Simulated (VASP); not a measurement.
# TiCo2 (Fd-3m) in VASP: single point with PBEsol

Aim: the single point of TiCo2 with PBEsol.

Program: VASP 6.6.1. These are calculated values, not measurements. Logs are shortened: lines on timing, memory, paths and dates and some standing lists are left out, and cuts for length are marked.

**1. The cell of the first run**

Symmetry: Fd-3m, No. 227, cubic system. Conventional cell: a = 6.553 Å, b = 6.553 Å, c = 6.553 Å, α = 90.00°, β = 90.00°, γ = 90.00°. Within 3.6 Å of Ti (site symmetry -43m) lie 12 Co at 2.72 Å and 4 Ti at 2.84 Å. Co (site symmetry -3m) has 6 Co at 2.32 Å and 6 Ti at 2.72 Å within 3.1 Å.

**2. Single point, PBEsol**

Input file POSCAR:

```
TiCo2
1.0
    0.0000000000      3.2763184178      3.2763184178
    3.2763184178      0.0000000000      3.2763184178
    3.2763184178      3.2763184178      0.0000000000
Ti Co
2 4
Direct
    0.5000000000      0.5000000000      0.5000000000
    0.7500000000      0.7500000000      0.7500000000
    0.1250000000      0.1250000000      0.1250000000
    0.6250000000      0.1250000000      0.1250000000
    0.1250000000      0.1250000000      0.6250000000
    0.1250000000      0.6250000000      0.1250000000
```

Input file INCAR.step1:

```
PREC = Accurate ; ENCUT = 520
EDIFF = 1E-6 ; ISMEAR = 0
SIGMA = 0.1 ; LREAL = False
LASPH = True ; NELM = 80
ALGO = Fast ; ISIF = 2
LWAVE = False ; LCHARG = True
LMAXMIX = 4 ; GGA = PS
NBANDS = 39
```

Input file KPOINTS.step1:

```
regular mesh
0
Gamma
  10 10 10
```

Input file INCAR.step2:

```
PREC = Accurate ; ENCUT = 520
EDIFF = 1E-6 ; ISMEAR = -5
SIGMA = 0.1 ; LREAL = False
LASPH = True ; NELM = 80
ALGO = Fast ; ISIF = 2
LWAVE = False ; LCHARG = False
LMAXMIX = 4 ; GGA = PS
LORBIT = 11 ; NEDOS = 2001
ICHARG = 11
```

Input file KPOINTS.step2:

```
regular mesh
0
Gamma
  15 15 15
```

Potentials or basis: VASP PAW PBE potentials, release 64 (Ti_sv, Co).

On the command line:

```bash
$ cat potpaw_PBE.64/Ti_sv/POTCAR potpaw_PBE.64/Co/POTCAR > POTCAR
$ cp INCAR.step1 INCAR
$ cp KPOINTS.step1 KPOINTS
$ mpirun -np 1 vasp_std > vasp.out
$ cp INCAR.step2 INCAR
$ cp KPOINTS.step2 KPOINTS
$ mpirun -np 1 vasp_std > vasp.out
```

OUTCAR:

```text
PREC = Accurate
   ENCUT = 520
   EDIFF = 1E-6
   ISMEAR = -5
   LREAL = False
   LASPH = True
   NELM = 80
   ISIF = 2
   GGA = PS
   LORBIT = 11
   ICHARG = 11

 ion  position               nearest neighbor table
   1  0.500  0.500  0.500-   5 2.72   6 2.72   4 2.72   5 2.72   4 2.72   6 2.72   4 2.72   5 2.72
                             6 2.72   3 2.72   3 2.72   3 2.72   2 2.84   2 2.84   2 2.84   2 2.84
   2  0.750  0.750  0.750-   4 2.72   5 2.72   6 2.72   4 2.72   6 2.72   4 2.72   5 2.72   5 2.72
                             6 2.72   3 2.72   3 2.72   3 2.72   1 2.84   1 2.84   1 2.84   1 2.84
   3  0.125  0.125  0.125-   4 2.32   5 2.32   6 2.32   5 2.32   6 2.32   4 2.32   1 2.72   2 2.72
                             1 2.72   2 2.72   1 2.72   2 2.72
   4  0.625  0.125  0.125-   3 2.32   5 2.32   6 2.32   3 2.32   5 2.32   6 2.32   2 2.72   1 2.72
                             1 2.72   2 2.72   2 2.72   1 2.72
   5  0.125  0.125  0.625-   3 2.32   3 2.32   4 2.32   6 2.32   6 2.32   4 2.32   1 2.72   2 2.72
                             1 2.72   2 2.72   1 2.72   2 2.72
   6  0.125  0.625  0.125-   3 2.32   5 2.32   3 2.32   4 2.32   5 2.32   4 2.32   2 2.72   1 2.72
                             2 2.72   2 2.72   1 2.72   1 2.72

  LATTYP: Found a face centered cubic cell.
 ALAT       =     6.5526368356

  Lattice vectors:

 A1 = (   0.0000000000,   3.2763184178,   3.2763184178)
 A2 = (   3.2763184178,   0.0000000000,   3.2763184178)
 A3 = (   3.2763184178,   3.2763184178,   0.0000000000)

Analysis of symmetry for initial positions (statically):
=====================================================================
 Subroutine PRICEL returns:
 Original cell was already a primitive cell.

 Routine SETGRP: Setting up the symmetry group for a
 face centered cubic supercell.

 Subroutine GETGRP returns: Found 48 space group operations
 (whereof 24 operations were pure point group operations)
 out of a pool of 48 trial point group operations.

The static configuration has the point symmetry T_d .
 The point group associated with its full space group is O_h .

Analysis of symmetry for dynamics (positions and initial velocities):
=====================================================================
 Subroutine PRICEL returns:
 Original cell was already a primitive cell.

 Routine SETGRP: Setting up the symmetry group for a
 face centered cubic supercell.

 Subroutine GETGRP returns: Found 48 space group operations
 (whereof 24 operations were pure point group operations)
 out of a pool of 48 trial point group operations.

The dynamic configuration has the point symmetry T_d .
 The point group associated with its full space group is O_h .

 Subroutine INISYM returns: Found 48 space group operations
 (whereof 24 operations are pure point group operations),
 and found     1 'primitive' translations

----------------------------------------------------------------------------------------

                                     Primitive cell

  volume of cell :      70.3377

  direct lattice vectors                    reciprocal lattice vectors
     0.000000000  3.276318418  3.276318418    -0.152610319  0.152610319  0.152610319
     3.276318418  0.000000000  3.276318418     0.152610319 -0.152610319  0.152610319
     3.276318418  3.276318418  0.000000000     0.152610319  0.152610319 -0.152610319

  length of vectors
     4.633413941  4.633413941  4.633413941     0.264328827  0.264328827  0.264328827

  position of ions in fractional coordinates (direct lattice)
     0.500000000  0.500000000  0.500000000
     0.750000000  0.750000000  0.750000000
     0.125000000  0.125000000  0.125000000
     0.625000000  0.125000000  0.125000000
     0.125000000  0.125000000  0.625000000
     0.125000000  0.625000000  0.125000000

  ion indices of the primitive-cell ions
   primitive index   ion index
                 1           1
                 2           2
                 3           3
                 4           4
                 5           5
                 6           6

----------------------------------------------------------------------------------------

 KPOINTS: regular mesh

Automatic generation of k-mesh.
 Grid dimensions read from file:
 generate k-points for:   15   15   15

 Generating k-lattice:

  Cartesian coordinates                     Fractional coordinates (reciprocal lattice)
    -0.010174021  0.010174021  0.010174021     0.066666667  0.000000000  0.000000000
     0.010174021 -0.010174021  0.010174021     0.000000000  0.066666667  0.000000000
     0.010174021  0.010174021 -0.010174021     0.000000000  0.000000000  0.066666667

  Length of vectors
     0.017621922  0.017621922  0.017621922

  Shift w.r.t. Gamma in fractional coordinates (k-lattice)
     0.000000000  0.000000000  0.000000000

 TETIRR: Found    484 inequivalent tetrahedra from    20250

 Subroutine IBZKPT returns following result:
 ===========================================

 Found    120 irreducible k-points:

 Following reciprocal coordinates:
            Coordinates               Weight
  0.000000  0.000000  0.000000      1.000000
  0.066667  0.000000  0.000000      8.000000
  0.133333  0.000000  0.000000      8.000000
  0.200000  0.000000  0.000000      8.000000
  0.266667  0.000000  0.000000      8.000000
  0.333333  0.000000  0.000000      8.000000
[... 16 lines left out ...]
  0.133333  0.133333  0.000000      6.000000
  0.200000  0.133333  0.000000     24.000000
 [... further k-points ...]
   k-points           NKPTS =    120   k-points in BZ     NKDIM =    120   number of bands    NBANDS=     36
   number of dos      NEDOS =   2001   number of ions     NIONS =      6
   total plane-waves  NPLWV =  46656
   dimension x,y,z NGX =    36 NGY =   36 NGZ =   36
   dimension x,y,z NGXF=    72 NGYF=   72 NGZF=   72
   ions per type =               2   4
   NGX,Y,Z   is equivalent  to a cutoff of  12.92, 12.92, 12.92 a.u.
   NGXF,Y,Z  is equivalent  to a cutoff of  25.83, 25.83, 25.83 a.u.
 SYSTEM =  unknown system
   PREC   = accura    normal or accurate (medium, high low for compatibility)
   ISTART =      0    job   : 0-new  1-cont  2-samecut
   ICHARG =     11    charge: 1-file 2-atom 10-const
   ISPIN  =      1    spin polarized calculation?
   LNONCOLLINEAR =      F non collinear calculations
   LSORBIT =      F    spin-orbit coupling
   LASPH  =      T    aspherical Exc in radial PAW
   ENCUT  =  520.0 eV  38.22 Ry    6.18 a.u.   8.62  8.62  8.62*2*pi/ulx,y,z
   NELM   =     80;   NELMIN=  2; NELMDL=  0     # of ELM steps
   EDIFF  = 0.1E-05   stopping-criterion for ELM
   LREAL  =      F    real-space projection
   EDIFFG = 0.1E-04   stopping-criterion for IOM
   NSW    =      0    number of steps for IOM
   IBRION =     -1    ionic relax: 0-MD 1-quasi-New 2-CG
   NFREE  =      0    steps in history (QN), initial steepest desc. (CG)
   ISIF   =      2    stress and relaxation
   ISYM   =      2    0-nonsym 1-usesym 2-fastsym
   POTIM  = 0.5000    time-step for ionic-motion
   TEBEG  =    0.0;   TEEND  =   0.0 temperature during run
   PSTRESS=    0.0 pullay stress
   NELECT =      60.0000    total number of electrons
   NUPDOWN=      -1.0000    fix difference up-down
   EMIN   =  10.00;   EMAX   =-10.00  energy-range for DOS
   EFERMI =   0.00;   METHOD = LEGACY
   ISMEAR =    -5;   SIGMA  =   0.10  broadening in eV -4-tet -1-fermi 0-gaus
   EFERMI_NEDOS =   21; number of points for ismear=-14 and -15
   IALGO  =     68    algorithm
   IMIX   =      4    mixing-type and parameters
     AMIX     =   0.40;   BMIX     =  1.00
     AMIX_MAG =   1.60;   BMIX_MAG =  1.00
  volume/ion in A,a.u.               =      11.72        79.11
  Fermi-wavevector in a.u.,A,eV,Ry     =   1.552610  2.934008 32.798190  2.410599
  Thomas-Fermi vector in A             =   2.656961
   LORBIT       =     11    0 simple, 1 ext, 2 COOP (PROOUT), +10 PAW based schemes
   GGA     = PS    functional components
   LHFCALC =     F    Hartree Fock is set to
   AEXX    =    0.0000 exact exchange contribution
   IVDW    =     0    specifies the selected vdW correction
   LEPSILON=     F    determine dielectric tensor
   LRPA    =     F    only Hartree local field effects (RPA)
 non-spin polarized calculation
 RMM-DIIS sequential band-by-band and
 Fermi weights with tetrahedron method with Bloechl corrections
  energy-cutoff  :      520.00
  volume of cell :       70.34
 maximum number of plane-waves:      1917

 number of electron      59.9999979 magnetization

 Free energy of the ion-electron system (eV)
  ---------------------------------------------------
  ext. energy  EPLUGINS =         0.00000000
  ---------------------------------------------------
  free energy    TOTEN  =       -49.72207901 eV

  energy without entropy =      -49.72207901  energy(sigma->0) =      -49.72207901

 E-fermi :  10.6219     XC(G=0): -13.3250

 val. band max:       10.6339414977   @ k =   0.2667   0.0667   0.0000
 cond. band min:      10.5878478624   @ k =   0.2000   0.0000   0.0000
 fundamental gap:     -0.0460936353
 Fermi energy:        10.6218959179

 k-point     1 :       0.0000    0.0000    0.0000
  band No.  band energies     occupation
      1     -46.2301      2.00000
      2     -46.1203      2.00000
      3     -22.6474      2.00000
      4     -22.6474      2.00000
      5     -22.6474      2.00000
      6     -22.4166      2.00000
[... 28 lines left out ...]
     35      11.6570      0.00000
     36      11.6673      0.00000
[... 866 lines left out ...]
      6     -22.4337      2.00000
[... 28 lines left out ...]
     35      11.4377      0.00000
     36      11.7673      0.00000

 [... further k-points ...]

------------------------ aborting loop because EDIFF is reached ----------------------------------------

  FORCE on cell =-STRESS in cart. coord.  units (eV):
  Direction    XX          YY          ZZ          XY          YZ          ZX
  --------------------------------------------------------------------------------------
  -------------------------------------------------------------------------------------
  Total        0.3143239      0.3143239      0.3143239      0.0000000      0.0000000      0.0000000
  in kB        7.1597801      7.1597801      7.1597801      0.0000000      0.0000000      0.0000000
  external PRESSURE =       7.1597801 kB  Pullay stress =       0.0000000 kB

 VOLUME and BASIS-vectors are now :
 -----------------------------------------------------------------------------
  energy-cutoff  :      520.00
  volume of cell :       70.34
      direct lattice vectors                 reciprocal lattice vectors
     0.000000000  3.276318418  3.276318418    -0.152610319  0.152610319  0.152610319
     3.276318418  0.000000000  3.276318418     0.152610319 -0.152610319  0.152610319
     3.276318418  3.276318418  0.000000000     0.152610319  0.152610319 -0.152610319

 POSITION                                       TOTAL-FORCE (eV/Angst)
 -----------------------------------------------------------------------------------
      3.27632      3.27632      3.27632         0.000000     -0.000000      0.000000
      4.91448      4.91448      4.91448        -0.000000     -0.000000     -0.000000
      0.81908      0.81908      0.81908        -0.000000      0.000000     -0.000000
      0.81908      2.45724      2.45724        -0.000000      0.000000     -0.000000
      2.45724      2.45724      0.81908        -0.000000      0.000000     -0.000000
      2.45724      0.81908      2.45724        -0.000000      0.000000     -0.000000
 -----------------------------------------------------------------------------------
    total drift:                                0.000000      0.000000      0.000000

  FREE ENERGIE OF THE ION-ELECTRON SYSTEM (eV)
  ---------------------------------------------------
  free  energy   TOTEN  =       -49.7220790112 eV

  energy  without entropy=      -49.7220790112  energy(sigma->0) =      -49.72207901

 total charge

# of ion       s       p       d       tot
------------------------------------------
    1        2.230   6.166   1.862  10.258
    2        2.230   6.166   1.862  10.258
    3        0.566   0.610   7.356   8.532
    4        0.566   0.610   7.356   8.532
    5        0.566   0.610   7.356   8.532
    6        0.566   0.610   7.356   8.532
--------------------------------------------------
tot          6.723  14.771  33.150  54.644
```

Wall time 22 min (1 thread of Intel Xeon 8259CL, shared host); peak memory 0.38 GiB.

What came out:

- Valence electrons inside the program's atomic spheres: Ti 10.26; Co 8.53

Levels at points of the mesh, in eV from the Fermi level:
```csv
k point,band 26,band 27,band 28,band 29,band 30,band 31,band 32,band 33,band 34,band 35
"(0.00, 0.00, 0.00)",-0.76,-0.65,-0.65,-0.58,-0.58,-0.58,0.84,0.84,0.85,1.04
```

Caveat: the PAW data sets were made with another functional, which shifts forces and pressure a little; the run has no spin polarisation; tetrahedron occupations give inexact forces and stress in metals. Spin polarisation is off, so any magnetic state and its effect on volume and gap are missing.
